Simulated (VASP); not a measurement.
# Sr (Fm-3m) in VASP: a series of runs, part 2 of 2

VASP 6.6.1.

## Step 5: Single point, PBEsol (51.90 Å³/atom)

This run uses another cell than the first one, of 51.90 Å³/atom.

The input, INCAR:

```
SYSTEM = Sr
PREC     = Accurate       ! precision mode
ENCUT    = 500            ! plane-wave cutoff, eV
EDIFF    = 1E-6           ! SCF threshold, eV
ISMEAR   = -1             ! smearing method
SIGMA    = 0.05           ! smearing width, eV
LREAL    = .FALSE.        ! projectors in reciprocal space
LASPH    = .TRUE.         ! aspherical terms in the spheres
NELM     = 120            ! most SCF steps
ALGO     = Normal         ! electronic algorithm
ISIF     = 2              ! what is computed and relaxed
LWAVE    = .FALSE.        ! write WAVECAR
LCHARG   = .FALSE.        ! write CHGCAR
GGA      = PS             ! functional
NBANDS   = 11             ! bands
GGA_COMPAT= .FALSE.
```

The input, KPOINTS:

```
Automatic mesh
0
G
  11 11 11
  0 0 0
```

The input, POSCAR:

```
Sr
1.0
    0.0000000000      2.9606759639      2.9606759639
    2.9606759639      0.0000000000      2.9606759639
    2.9606759639      2.9606759639      0.0000000000
Sr
1
Direct
    0.0000000000      0.0000000000      0.0000000000
```

Potentials or basis: VASP PAW PBE potentials, release 64 (Sr_sv).

Command:

```bash
$ cat potpaw_PBE.64/Sr_sv/POTCAR > POTCAR
$ mpirun -np 1 vasp_std > vasp.out
```

OUTCAR:

```text
SYSTEM = Sr
   PREC = Accurate
   ENCUT = 500
   EDIFF = 1E-6
   ISMEAR = -1
   LREAL = .FALSE.
   LASPH = .TRUE.
   NELM = 120
   ISIF = 2
   GGA = PS

 ion  position               nearest neighbor table
   1  0.000  0.000  0.000-

  LATTYP: Found a face centered cubic cell.
 ALAT       =     5.9213519278

  Lattice vectors:

 A1 = (   0.0000000000,   2.9606759639,   2.9606759639)
 A2 = (   2.9606759639,   0.0000000000,   2.9606759639)
 A3 = (   2.9606759639,   2.9606759639,   0.0000000000)

Analysis of symmetry for initial positions (statically):
=====================================================================
 Subroutine PRICEL returns:
 Original cell was already a primitive cell.

 Routine SETGRP: Setting up the symmetry group for a
 face centered cubic supercell.

 Subroutine GETGRP returns: Found 48 space group operations
 (whereof 48 operations were pure point group operations)
 out of a pool of 48 trial point group operations.

The static configuration has the point symmetry O_h .

Analysis of symmetry for dynamics (positions and initial velocities):
=====================================================================
 Subroutine PRICEL returns:
 Original cell was already a primitive cell.

 Routine SETGRP: Setting up the symmetry group for a
 face centered cubic supercell.

 Subroutine GETGRP returns: Found 48 space group operations
 (whereof 48 operations were pure point group operations)
 out of a pool of 48 trial point group operations.

The dynamic configuration has the point symmetry O_h .

 Subroutine INISYM returns: Found 48 space group operations
 (whereof 48 operations are pure point group operations),
 and found     1 'primitive' translations

----------------------------------------------------------------------------------------

                                     Primitive cell

  volume of cell :      51.9042

  direct lattice vectors                    reciprocal lattice vectors
     0.000000000  2.960675964  2.960675964    -0.168880352  0.168880352  0.168880352
     2.960675964  0.000000000  2.960675964     0.168880352 -0.168880352  0.168880352
     2.960675964  2.960675964  0.000000000     0.168880352  0.168880352 -0.168880352

  length of vectors
     4.187028102  4.187028102  4.187028102     0.292509351  0.292509351  0.292509351

  position of ions in fractional coordinates (direct lattice)
     0.000000000  0.000000000  0.000000000

  ion indices of the primitive-cell ions
   primitive index   ion index
                 1           1

----------------------------------------------------------------------------------------

 KPOINTS: Automatic mesh

Automatic generation of k-mesh.
 Grid dimensions read from file:
 generate k-points for:   11   11   11

 Generating k-lattice:

  Cartesian coordinates                     Fractional coordinates (reciprocal lattice)
    -0.015352759  0.015352759  0.015352759     0.090909091  0.000000000  0.000000000
     0.015352759 -0.015352759  0.015352759     0.000000000  0.090909091  0.000000000
     0.015352759  0.015352759 -0.015352759     0.000000000  0.000000000  0.090909091

  Length of vectors
     0.026591759  0.026591759  0.026591759

  Shift w.r.t. Gamma in fractional coordinates (k-lattice)
     0.000000000  0.000000000  0.000000000

 Subroutine IBZKPT returns following result:
 ===========================================

 Found     56 irreducible k-points:

 Following reciprocal coordinates:
            Coordinates               Weight
  0.000000  0.000000  0.000000      1.000000
  0.090909  0.000000  0.000000      8.000000
  0.181818  0.000000  0.000000      8.000000
  0.272727  0.000000  0.000000      8.000000
  0.363636  0.000000  0.000000      8.000000
  0.454545  0.000000  0.000000      8.000000
[... 16 lines left out ...]
 -0.272727  0.181818  0.000000     24.000000
 -0.181818  0.181818  0.000000     12.000000
 [... further k-points ...]
   k-points           NKPTS =     56   k-points in BZ     NKDIM =     56   number of bands    NBANDS=     11
   number of dos      NEDOS =    301   number of ions     NIONS =      1
   total plane-waves  NPLWV =  32768
   dimension x,y,z NGX =    32 NGY =   32 NGZ =   32
   dimension x,y,z NGXF=    64 NGYF=   64 NGZF=   64
   ions per type =               1
   NGX,Y,Z   is equivalent  to a cutoff of  12.71, 12.71, 12.71 a.u.
   NGXF,Y,Z  is equivalent  to a cutoff of  25.41, 25.41, 25.41 a.u.
 SYSTEM =  Sr
   PREC   = accura    normal or accurate (medium, high low for compatibility)
   ISTART =      0    job   : 0-new  1-cont  2-samecut
   ICHARG =      2    charge: 1-file 2-atom 10-const
   ISPIN  =      1    spin polarized calculation?
   LNONCOLLINEAR =      F non collinear calculations
   LSORBIT =      F    spin-orbit coupling
   LASPH  =      T    aspherical Exc in radial PAW
   ENCUT  =  500.0 eV  36.75 Ry    6.06 a.u.   7.63  7.63  7.63*2*pi/ulx,y,z
   NELM   =    120;   NELMIN=  2; NELMDL= -5     # of ELM steps
   EDIFF  = 0.1E-05   stopping-criterion for ELM
   LREAL  =      F    real-space projection
   EDIFFG = 0.1E-04   stopping-criterion for IOM
   NSW    =      0    number of steps for IOM
   IBRION =     -1    ionic relax: 0-MD 1-quasi-New 2-CG
   NFREE  =      0    steps in history (QN), initial steepest desc. (CG)
   ISIF   =      2    stress and relaxation
   ISYM   =      2    0-nonsym 1-usesym 2-fastsym
   POTIM  = 0.5000    time-step for ionic-motion
   TEBEG  =    0.0;   TEEND  =   0.0 temperature during run
   PSTRESS=    0.0 pullay stress
   NELECT =      10.0000    total number of electrons
   NUPDOWN=      -1.0000    fix difference up-down
   EMIN   =  10.00;   EMAX   =-10.00  energy-range for DOS
   EFERMI =   0.00;   METHOD = LEGACY
   ISMEAR =    -1;   SIGMA  =   0.05  broadening in eV -4-tet -1-fermi 0-gaus
   EFERMI_NEDOS =   21; number of points for ismear=-14 and -15
   IALGO  =     38    algorithm
   IMIX   =      4    mixing-type and parameters
     AMIX     =   0.40;   BMIX     =  1.00
     AMIX_MAG =   1.60;   BMIX_MAG =  1.00
  volume/ion in A,a.u.               =      51.90       350.27
  Fermi-wavevector in a.u.,A,eV,Ry     =   0.945527  1.786787 12.163899  0.894021
  Thomas-Fermi vector in A             =   2.073437
   LORBIT       =      0    0 simple, 1 ext, 2 COOP (PROOUT), +10 PAW based schemes
   GGA     = PS    functional components
   LHFCALC =     F    Hartree Fock is set to
   AEXX    =    0.0000 exact exchange contribution
   IVDW    =     0    specifies the selected vdW correction
   LEPSILON=     F    determine dielectric tensor
   LRPA    =     F    only Hartree local field effects (RPA)
 non-spin polarized calculation
  energy-cutoff  :      500.00
  volume of cell :       51.90
 maximum number of plane-waves:      1363
   NGX = 15   NGY = 15   NGZ = 15

 number of electron      10.0000000 magnetization

 Free energy of the ion-electron system (eV)
  ---------------------------------------------------
  ext. energy  EPLUGINS =         0.00000000
  ---------------------------------------------------
  free energy    TOTEN  =        -1.84597752 eV

  energy without entropy =       -1.83715029  energy(sigma->0) =       -1.84156390

 E-fermi :   1.7108     XC(G=0):  -7.6130

 val. band max:        1.6483515939   @ k =  -0.3636   0.3636   0.0000
 cond. band min:       1.7172403546   @ k =  -0.2727   0.4545   0.1818
 fundamental gap:      0.0688887607
 Fermi energy:         1.7108039847

 k-point     1 :       0.0000    0.0000    0.0000
  band No.  band energies     occupation
      1     -34.7327      2.00000
      2     -16.6224      2.00000
      3     -16.6224      2.00000
      4     -16.6224      2.00000
      5      -2.0533      2.00000
      6       4.0866      0.00000
      7       4.0866      0.00000
      8       4.0866      0.00000
      9       5.6564      0.00000
     10       5.6564      0.00000
     11       8.9868      0.00000
[... 309 lines left out ...]
 k-point    24 :      -0.1818    0.1818    0.0000
  band No.  band energies     occupation
      1     -34.7204      2.00000
      2     -16.7576      2.00000
      3     -16.6790      2.00000
      4     -16.6391      2.00000
      5      -0.6754      2.00000
      6       2.8647      0.00000
      7       3.7080      0.00000
      8       4.7205      0.00000
      9       4.8349      0.00000
     10       6.3573      0.00000
     11       9.1755      0.00000

 [... further k-points ...]

------------------------ aborting loop because EDIFF is reached ----------------------------------------

  FORCE on cell =-STRESS in cart. coord.  units (eV):
  Direction    XX          YY          ZZ          XY          YZ          ZX
  --------------------------------------------------------------------------------------
  -------------------------------------------------------------------------------------
  Total        0.0030380      0.0030380      0.0030380      0.0000000     -0.0000000     -0.0000000
  in kB        0.0937770      0.0937770      0.0937770      0.0000000     -0.0000000     -0.0000000
  external PRESSURE =       0.0937770 kB  Pullay stress =       0.0000000 kB

 VOLUME and BASIS-vectors are now :
 -----------------------------------------------------------------------------
  energy-cutoff  :      500.00
  volume of cell :       51.90
      direct lattice vectors                 reciprocal lattice vectors
     0.000000000  2.960675964  2.960675964    -0.168880352  0.168880352  0.168880352
     2.960675964  0.000000000  2.960675964     0.168880352 -0.168880352  0.168880352
     2.960675964  2.960675964  0.000000000     0.168880352  0.168880352 -0.168880352

 POSITION                                       TOTAL-FORCE (eV/Angst)
 -----------------------------------------------------------------------------------
      0.00000      0.00000      0.00000         0.000000      0.000000     -0.000000
 -----------------------------------------------------------------------------------
    total drift:                                0.000000      0.000000     -0.000000

  FREE ENERGIE OF THE ION-ELECTRON SYSTEM (eV)
  ---------------------------------------------------
  free  energy   TOTEN  =        -1.8459775165 eV

  energy  without entropy=       -1.8371502895  energy(sigma->0) =       -1.84156390
```

It used 16 s of CPU time on 1 thread of Intel(R) Xeon(R) Processor (Emerald Rapids), on a shared host.

What came out:

```
Free energy : -1.8460 eV
Pressure    : 0.0 GPa
```

Caveat: the PAW data sets were made with another functional, which shifts forces and pressure a little.

## Step 6: Overview

| cell | k mesh | smearing | gap on the mesh (eV) | pressure (GPa) |
| --- | --- | --- | --- | --- |
| a = 4.072 Å, angles 60.0°, 1 atom | 11 × 11 × 11 | tetrahedron | - | 1.2 |
| a = 3.682 Å, angles 60.0°, 1 atom | 14 × 14 × 14 | fermi-dirac 0.05 eV | none | 8.7 |
| a = 3.209 Å, angles 60.0°, 1 atom | 11 × 11 × 11 | fermi-dirac 0.05 eV | none | 30.0 |
| a = 4.187 Å, angles 60.0°, 1 atom | 11 × 11 × 11 | fermi-dirac 0.05 eV | - | 0.0 |

Alike in all rows: task single point; level PBEsol; potentials or basis VASP PAW PBE potentials, release 64 (Sr_sv); no spin polarisation; cutoff (eV) 500.

Caveats: the PAW data sets were made with another functional, which shifts forces and pressure a little; the cell stands under pressure (at least some runs); tetrahedron occupations give inexact forces and stress in metals (at least some runs).

Total energies depend on the potentials used, so only differences within one code and one set of settings carry meaning.

The gap in the log of VASP goes by the Fermi energy; the results here count the filled bands.